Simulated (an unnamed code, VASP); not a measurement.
## Ca3Mg in VASP and in the unnamed code

```
CELL_PARAMETERS angstrom
3.81994 0.00000 0.00000
-1.90997 3.30817 0.00000
0.00000 0.00000 11.94427
ATOMIC_POSITIONS crystal
Ca 0.66667 0.33333 0.00000
Ca 0.00000 0.00000 0.27198
Ca 0.00000 0.00000 0.72802
Mg 0.66667 0.33333 0.50000
```

Alike in both runs: task relaxation of cell and atoms; functional LDA; k mesh 12 × 12 × 4; occupations gaussian, width 0.1 eV; no spin polarisation.

|  | VASP | unnamed code |
| --- | --- | --- |
| version | VASP 6.6.1 | unnamed code |
| potentials or method | VASP PAW LDA potentials, release 64 (Ca_sv, Mg) | scalar-relativistic, plane waves, PAW |
| plane-wave cutoff (eV) | 600 | 420 |
| valence electrons in the cell | 32 | 40 |

```tsv
	VASP	unnamed code	unnamed code less VASP
gap on the k mesh at the Fermi level, each at its own relaxed structure (eV)	none	none	-
relaxed volume (Å³/atom)	34.20	34.28	+0.084
relaxed length of the cell vector where the two differ most in proportion (Å)	11.613	11.629	+0.0158
```

LDA's correlation is that of Perdew and Zunger in VASP and of Perdew and Wang (1992) in the unnamed code. A gap of «none» marks a metal or a gap that the smearing closes. VASP's potentials hold 32 valence electrons a cell and the unnamed code's 40, so a difference there can come from the potentials and not from the codes.
